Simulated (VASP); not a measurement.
# Zn2S (R-3m) in VASP: relaxation of cell and atoms with PBE

Aim: the relaxation of cell and atoms of Zn2S with PBE.

Everything below comes from runs of VASP 6.6.1. Logs are shortened: lines on timing, memory, paths and dates and some standing lists are left out, and cuts for length are marked.

### 1 The cell of the first run

Symmetry: R-3m, No. 166, trigonal system. The conventional cell has a = 4.808 Å, b = 4.808 Å, c = 9.286 Å, α = 90.00°, β = 90.00°, γ = 120.00°. Zn (site symmetry 3m) has 4 Zn at 2.46 to 2.85 Å and 3 S at 2.79 Å within 3.2 Å. S (site symmetry -3m) has 8 Zn at 2.79 to 3.41 Å within 3.7 Å.

The cell was generated, and may not be a known phase.

### 2 Relaxation of cell and atoms, PBE

Contents of INCAR:

```
SYSTEM = Zn2S
ALGO = Normal
EDIFF = 1E-7
EDIFFG = -0.08
ENCUT = 500
GGA = PE
GGA_COMPAT = .FALSE.
IBRION = 2
ISIF = 3
ISMEAR = 0
LASPH = .TRUE.
LCHARG = .FALSE.
LREAL = .FALSE.
LWAVE = .FALSE.
NELM = 120
NELMIN = 4
NSW = 36
PREC = Accurate
SIGMA = 0.2
```

Contents of KPOINTS:

```
k-points
0
G
  5 5 5
  0 0 0
```

Contents of POSCAR:

```
Zn2S
1.0
    2.4039685400      1.3879318800      3.0954083300
   -2.4039685400      1.3879318800      3.0954083300
    0.0000000000     -2.7758637700      3.0954083300
Zn S
2 1
Direct
    0.1323488600      0.1323488600      0.1323488600
    0.8676511400      0.8676511400      0.8676511400
    0.5000000000      0.5000000000      0.5000000000
```

Potentials or basis: VASP PAW PBE potentials, release 64 (Zn, S).

The run is started by

```bash
$ cat potpaw_PBE.64/Zn/POTCAR potpaw_PBE.64/S/POTCAR > POTCAR
$ mpirun -np 1 vasp_std > vasp.out
```

OUTCAR:

```text
SYSTEM = Zn2S
   EDIFF = 1E-7
   EDIFFG = -0.08
   ENCUT = 500
   GGA = PE
   IBRION = 2
   ISIF = 3
   ISMEAR = 0
   LASPH = .TRUE.
   LREAL = .FALSE.
   NELM = 120
   NELMIN = 4
   NSW = 36
   PREC = Accurate

 ion  position               nearest neighbor table
   1  0.132  0.132  0.132-   2 2.46   3 2.79   3 2.79   3 2.79   2 2.85   2 2.85   2 2.85
   2  0.868  0.868  0.868-   1 2.46   3 2.79   3 2.79   3 2.79   1 2.85   1 2.85   1 2.85
   3  0.500  0.500  0.500-   1 2.79   2 2.79   1 2.79   1 2.79   2 2.79   2 2.79

  LATTYP: Found a trigonal (rhomboedric) cell.
 ALAT       =     4.1577604999
 COS(alpha) =     0.3313965435

  Lattice vectors:

 A1 = (   2.4039685400,   1.3879318800,   3.0954083300)
 A2 = (  -2.4039685400,   1.3879318800,   3.0954083300)
 A3 = (   0.0000000000,  -2.7758637700,   3.0954083300)

Analysis of symmetry for initial positions (statically):
=====================================================================
 Subroutine PRICEL returns:
 Original cell was already a primitive cell.

 Routine SETGRP: Setting up the symmetry group for a
 trigonal (rhombohedral) supercell.

 Subroutine GETGRP returns: Found 12 space group operations
 (whereof 12 operations were pure point group operations)
 out of a pool of 12 trial point group operations.

The static configuration has the point symmetry D_3d.

Analysis of symmetry for dynamics (positions and initial velocities):
=====================================================================
 Subroutine PRICEL returns:
 Original cell was already a primitive cell.

 Routine SETGRP: Setting up the symmetry group for a
 trigonal (rhombohedral) supercell.

 Subroutine GETGRP returns: Found 12 space group operations
 (whereof 12 operations were pure point group operations)
 out of a pool of 12 trial point group operations.

The dynamic configuration has the point symmetry D_3d.

 Subroutine INISYM returns: Found 12 space group operations
 (whereof 12 operations are pure point group operations),
 and found     1 'primitive' translations

----------------------------------------------------------------------------------------

                                     Primitive cell

  volume of cell :      61.9678

  direct lattice vectors                    reciprocal lattice vectors
     2.403968540  1.387931880  3.095408330     0.207989411  0.120082742  0.107686385
    -2.403968540  1.387931880  3.095408330    -0.207989411  0.120082742  0.107686385
     0.000000000 -2.775863770  3.095408330     0.000000000 -0.240165485  0.107686385

  length of vectors
     4.157760500  4.157760500  4.157760503     0.263202997  0.263202997  0.263202997

  position of ions in fractional coordinates (direct lattice)
     0.132348860  0.132348860  0.132348860
     0.867651140  0.867651140  0.867651140
     0.500000000  0.500000000  0.500000000

  ion indices of the primitive-cell ions
   primitive index   ion index
                 1           1
                 2           2
                 3           3

----------------------------------------------------------------------------------------

 KPOINTS: k-points

Automatic generation of k-mesh.
 Grid dimensions read from file:
 generate k-points for:    5    5    5

 Generating k-lattice:

  Cartesian coordinates                     Fractional coordinates (reciprocal lattice)
     0.041597882  0.024016548  0.021537277     0.200000000  0.000000000  0.000000000
    -0.041597882  0.024016548  0.021537277     0.000000000  0.200000000  0.000000000
     0.000000000 -0.048033097  0.021537277     0.000000000  0.000000000  0.200000000

  Length of vectors
     0.052640599  0.052640599  0.052640599

  Shift w.r.t. Gamma in fractional coordinates (k-lattice)
     0.000000000  0.000000000  0.000000000

 Subroutine IBZKPT returns following result:
 ===========================================

 Found     19 irreducible k-points:

 Following reciprocal coordinates:
            Coordinates               Weight
  0.000000  0.000000  0.000000      1.000000
  0.200000  0.000000  0.000000      6.000000
  0.400000 -0.000000  0.000000      6.000000
  0.200000  0.200000  0.000000      6.000000
  0.400000  0.200000  0.000000     12.000000
 -0.400000  0.200000  0.000000     12.000000
[... 11 lines left out ...]
  0.400000  0.400000  0.400000      2.000000
 -0.400000  0.400000  0.400000      6.000000
   k-points           NKPTS =     19   k-points in BZ     NKDIM =     19   number of bands    NBANDS=     19
   number of dos      NEDOS =    301   number of ions     NIONS =      3
   total plane-waves  NPLWV =  27000
   dimension x,y,z NGX =    30 NGY =   30 NGZ =   30
   dimension x,y,z NGXF=    60 NGYF=   60 NGZF=   60
   ions per type =               2   1
   NGX,Y,Z   is equivalent  to a cutoff of  12.00, 12.00, 12.00 a.u.
   NGXF,Y,Z  is equivalent  to a cutoff of  23.99, 23.99, 23.99 a.u.
 SYSTEM =  Zn2S
   PREC   = accura    normal or accurate (medium, high low for compatibility)
   ISTART =      0    job   : 0-new  1-cont  2-samecut
   ICHARG =      2    charge: 1-file 2-atom 10-const
   ISPIN  =      1    spin polarized calculation?
   LNONCOLLINEAR =      F non collinear calculations
   LSORBIT =      F    spin-orbit coupling
   LASPH  =      T    aspherical Exc in radial PAW
   ENCUT  =  500.0 eV  36.75 Ry    6.06 a.u.   7.58  7.58  7.58*2*pi/ulx,y,z
   NELM   =    120;   NELMIN=  4; NELMDL= -5     # of ELM steps
   EDIFF  = 0.1E-06   stopping-criterion for ELM
   LREAL  =      F    real-space projection
   EDIFFG = -.8E-01   stopping-criterion for IOM
   NSW    =     36    number of steps for IOM
   IBRION =      2    ionic relax: 0-MD 1-quasi-New 2-CG
   NFREE  =      1    steps in history (QN), initial steepest desc. (CG)
   ISIF   =      3    stress and relaxation
   ISYM   =      2    0-nonsym 1-usesym 2-fastsym
   POTIM  = 0.5000    time-step for ionic-motion
   TEBEG  =    0.0;   TEEND  =   0.0 temperature during run
   PSTRESS=    0.0 pullay stress
   NELECT =      30.0000    total number of electrons
   NUPDOWN=      -1.0000    fix difference up-down
   EMIN   =  10.00;   EMAX   =-10.00  energy-range for DOS
   EFERMI =   0.00;   METHOD = LEGACY
   ISMEAR =     0;   SIGMA  =   0.20  broadening in eV -4-tet -1-fermi 0-gaus
   EFERMI_NEDOS =   21; number of points for ismear=-14 and -15
   IALGO  =     38    algorithm
   IMIX   =      4    mixing-type and parameters
     AMIX     =   0.40;   BMIX     =  1.00
     AMIX_MAG =   1.60;   BMIX_MAG =  1.00
  volume/ion in A,a.u.               =      20.66       139.39
  Fermi-wavevector in a.u.,A,eV,Ry     =   1.285464  2.429174 22.482503  1.652417
  Thomas-Fermi vector in A             =   2.417597
   LORBIT       =      0    0 simple, 1 ext, 2 COOP (PROOUT), +10 PAW based schemes
   GGA     = PE    functional components
   LHFCALC =     F    Hartree Fock is set to
   AEXX    =    0.0000 exact exchange contribution
   IVDW    =     0    specifies the selected vdW correction
   LEPSILON=     F    determine dielectric tensor
   LRPA    =     F    only Hartree local field effects (RPA)
 conjugate gradient relaxation of ions
 non-spin polarized calculation
 Gauss-broadening in eV      SIGMA  =   0.20
  energy-cutoff  :      500.00
  volume of cell :       61.97
 maximum number of plane-waves:      1595
 NGX is ok and might be reduce to    30

--------------------------------------- Ionic step        1  -------------------------------------------

 number of electron      30.0000014 magnetization

 Free energy of the ion-electron system (eV)
  ---------------------------------------------------
  ext. energy  EPLUGINS =         0.00000000
  ---------------------------------------------------
  free energy    TOTEN  =        -5.99242843 eV

  energy without entropy =       -5.97212872  energy(sigma->0) =       -5.98227857

 E-fermi :   2.2837     XC(G=0):  -9.8055

 val. band max:        1.6902781901   @ k =  -0.4000   0.4000   0.4000
 cond. band min:       2.3857878441   @ k =   0.4000   0.4000   0.4000
 fundamental gap:      0.6955096540
 Fermi energy:         2.2837485563

 k-point     1 :       0.0000    0.0000    0.0000
  band No.  band energies     occupation
      1     -10.7056      2.00000
      2      -5.2680      2.00000
      3      -5.0723      2.00000
      4      -5.0723      2.00000
      5      -4.9458      2.00000
      6      -4.9458      2.00000
[... 11 lines left out ...]
     18       6.0490      0.00000
     19       7.4909      0.00000
[... 498 lines left out ...]
  FREE ENERGIE OF THE ION-ELECTRON SYSTEM (eV)
  ---------------------------------------------------
  free  energy   TOTEN  =        -6.1258965553 eV

  energy  without entropy=       -6.1067658061  energy(sigma->0) =       -6.11633118

[... ionic steps 4 to 16 ...]

--------------------------------------- Ionic step       17  -------------------------------------------

 number of electron      30.0000007 magnetization

------------------------ aborting loop because EDIFF is reached ----------------------------------------

  FORCE on cell =-STRESS in cart. coord.  units (eV):
  Direction    XX          YY          ZZ          XY          YZ          ZX
  --------------------------------------------------------------------------------------
  -------------------------------------------------------------------------------------
  Total        0.6388871      0.6388871      0.6760105     -0.0000000     -0.0000000      0.0000000
  in kB       20.0029281     20.0029281     21.1652256     -0.0000000     -0.0000000      0.0000000
  external PRESSURE =      20.3903606 kB  Pullay stress =       0.0000000 kB
[... 59 lines left out ...]
  energy  without entropy=       -6.5318419289  energy(sigma->0) =       -6.53849763

--------------------------------------- Ionic step       19  -------------------------------------------

 number of electron      30.0000011 magnetization

 Free energy of the ion-electron system (eV)
  ---------------------------------------------------
  ext. energy  EPLUGINS =         0.00000000
  ---------------------------------------------------
  free energy    TOTEN  =        -6.55684088 eV

  energy without entropy =       -6.54347300  energy(sigma->0) =       -6.55015694

 E-fermi :   3.4587     XC(G=0): -10.5863

 val. band max:        3.4419005362   @ k =  -0.4000   0.2000   0.0000
 cond. band min:       3.8432288584   @ k =   0.4000   0.4000   0.4000
 fundamental gap:      0.4013283222
 Fermi energy:         3.4586864001

 k-point     1 :       0.0000    0.0000    0.0000
  band No.  band energies     occupation
      1     -10.4243      2.00000
      2      -4.0180      2.00000
      3      -3.9880      2.00000
      4      -3.9880      2.00000
      5      -3.6899      2.00000
      6      -3.6899      2.00000
[... 11 lines left out ...]
     18       9.6790      0.00000
     19       9.7951      0.00000
[... 424 lines left out ...]
  FREE ENERGIE OF THE ION-ELECTRON SYSTEM (eV)
  ---------------------------------------------------
  free  energy   TOTEN  =        -6.5568408827 eV

  energy  without entropy=       -6.5434730016  energy(sigma->0) =       -6.55015694

 reached required accuracy - stopping structural energy minimisation
```

Wall time 4.5 min (1 thread of Intel Xeon 8259CL, shared host); peak memory 0.18 GiB.

What came out:

| Quantity | Value |
| --- | --- |
| Free energy | -6.5568 eV |
| Relaxed volume | 17.69 Å³/atom |
| Relaxed cell | a = 3.782 Å, b = 3.782 Å, c = 3.782 Å, α = 83.32°, β = 83.32°, γ = 83.32° |
| Space group after relaxing (to 0.1 Å) | R-3m (No. 166) |
| Energy gained by relaxing | 188.1 meV/atom |
| Ionic steps | 19 |
| Pressure after relaxing | 0.1 GPa |
| Largest force after relaxing | 0.048 eV/Å |
| Band gap on the k mesh | zero (bands 15 and 16 overlap by 1.25 eV) |

Forces in eV/Å, atoms in the order of the input:
```
Zn   0.000  0.000 -0.048
Zn   0.000  0.000  0.048
S    0.000  0.000  0.000
```

Step by step:
| step | energy change (eV) | largest force (eV/Å) | pressure (GPa) | volume (Å³) |
| --- | --- | --- | --- | --- |
| 1 | 0.0000 | 0.4196 | -4.74 | 61.97 |
| 2 | -0.1305 | 0.2999 | -0.58 | 56.63 |
| 3 | -0.1335 | 0.2741 | 0.23 | 55.86 |
| 4 | -0.1335 | 0.2700 | 0.36 | 55.74 |
| 5 | -0.1405 | 0.1988 | 0.11 | 55.84 |
| 6 | -0.1510 | 0.0392 | -0.55 | 56.13 |
| 7 | -0.1562 | 0.0484 | -0.66 | 56.04 |
| 8 | -0.1745 | 0.0737 | -0.96 | 55.76 |
| 9 | -0.2220 | 0.1191 | -1.48 | 55.19 |
| 10 | -0.3499 | 0.1448 | -2.30 | 53.95 |
| 11 | -0.4789 | 0.6547 | 1.58 | 51.04 |
| 12 | -0.4763 | 0.0019 | -1.81 | 52.54 |
| 13 | -0.5032 | 0.1731 | -0.99 | 51.96 |
| 14 | -0.5064 | 0.2690 | -0.50 | 51.72 |
| 15 | -0.5261 | 0.4073 | 2.55 | 50.50 |
| 16 | -0.5267 | 0.3894 | 2.10 | 50.67 |
| 17 | -0.5453 | 0.3044 | 2.04 | 51.17 |
| 18 | -0.5527 | 0.1509 | 2.13 | 51.72 |
| 19 | -0.5644 | 0.0476 | 0.14 | 53.06 |

Final structure:
```xyz
3
Lattice="2.5136 1.4513 2.4240 -2.5136 1.4513 2.4240 0.0000 -2.9025 2.4240" Properties=species:S:1:pos:R:3 pbc="T T T"
Zn    0.0000    0.0000    1.2362
Zn    0.0000    0.0000    6.0359
S     0.0000    0.0000    3.6360
```

Levels at points of the mesh, in eV from the Fermi level:
```
           k point  band 13  band 14  band 15  band 16  band 17  band 18
(0.00, 0.00, 0.00)    -3.03    -2.08    -2.08     2.14     2.14     6.22
```

Caveat: the relaxation stopped at a loose force limit of 0.08 eV/Å, so its end isn't a converged minimum.

The gap in the log of VASP goes by the Fermi energy; the results here count the filled bands.